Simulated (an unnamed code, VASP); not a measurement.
## CsGa2: VASP beside the unnamed code

The input INCAR:

```
ALGO = Normal ; EDIFF = 1E-7
ENCUT = 520 ; GGA = PE
ISIF = 2 ; ISMEAR = 0
LASPH = True ; LCHARG = False
LREAL = False ; LWAVE = False
NBANDS = 44 ; NELM = 80
PREC = Accurate ; SIGMA = 0.1
```

KPOINTS

```
k-points
0
Gamma
  4 4 4
```

POSCAR

```
CsGa2
1.0
    0.0000000000      4.3322632069      4.3322632069
    4.3322632069      0.0000000000      4.3322632069
    4.3322632069      4.3322632069      0.0000000000
Cs Ga
2 4
Direct
    0.0000000000      0.0000000000      0.0000000000
    0.2500000000      0.2500000000      0.2500000000
    0.6250000000      0.6250000000      0.6250000000
    0.1250000000      0.6250000000      0.6250000000
    0.6250000000      0.6250000000      0.1250000000
    0.6250000000      0.1250000000      0.6250000000
```

Input for the unnamed code:

```yaml
crystal:
  lattice:
    - [0.0, 4.3322632069, 4.3322632069]
    - [4.3322632069, 0.0, 4.3322632069]
    - [4.3322632069, 4.3322632069, 0.0]
  atoms:
    - { symbol: Cs, position: [0.0, 0.0, 0.0] }
    - { symbol: Cs, position: [0.25, 0.25, 0.25] }
    - { symbol: Ga, position: [0.625, 0.625, 0.625] }
    - { symbol: Ga, position: [0.125, 0.625, 0.625] }
    - { symbol: Ga, position: [0.625, 0.625, 0.125] }
    - { symbol: Ga, position: [0.625, 0.125, 0.625] }
basis:
  ecutwfc: 420
kpoints:
  mp_grid: { grid: [4, 4, 4] }
hamiltonian:
  xc: pbe
scf:
  occupations: { method: gaussian, width: 0.1 }
  lower_state_search: "off"
output:
  forces: true
  stress: true
  eigenvalues: true
```

Alike in both runs: task single point; functional PBE; k mesh 4 × 4 × 4; occupations gaussian, width 0.1 eV; no spin polarisation.

|  | VASP | unnamed code |
| --- | --- | --- |
| version | VASP 6.6.1 | unnamed code |
| potentials or method | VASP PAW PBE potentials, release 64 (Cs_sv, Ga_d) | scalar-relativistic, plane waves, PAW |
| plane-wave cutoff (eV) | 520 | 420 |
| valence electrons in the cell | 70 | 70 |

VASP gave:

| Quantity | Value |
| --- | --- |
| gap on the k mesh at the Fermi level (eV) | none |
| pressure (GPa) | 2.9 |

Problem. Which values does the unnamed code return?

Solution. gap on the k mesh at the Fermi level (eV): none; pressure (GPa): 2.7.

A gap of «none» marks a metal or a gap that the smearing closes.

Spin-orbit coupling is off throughout.

Run times:

- unnamed code: 5.9 s of wall time on 1 thread of an Intel Xeon Platinum 8259CL (Skylake/Cascade Lake), started by `dft run input.yaml --threads 1 --pin off --max-ram 2560MiB --backend cpu --events-out ev --progress --plain --runs-dir out`.

Each run was timed once on a shared host, so it is rough. A time includes anything else that the run computed. The unnamed code was a development build.
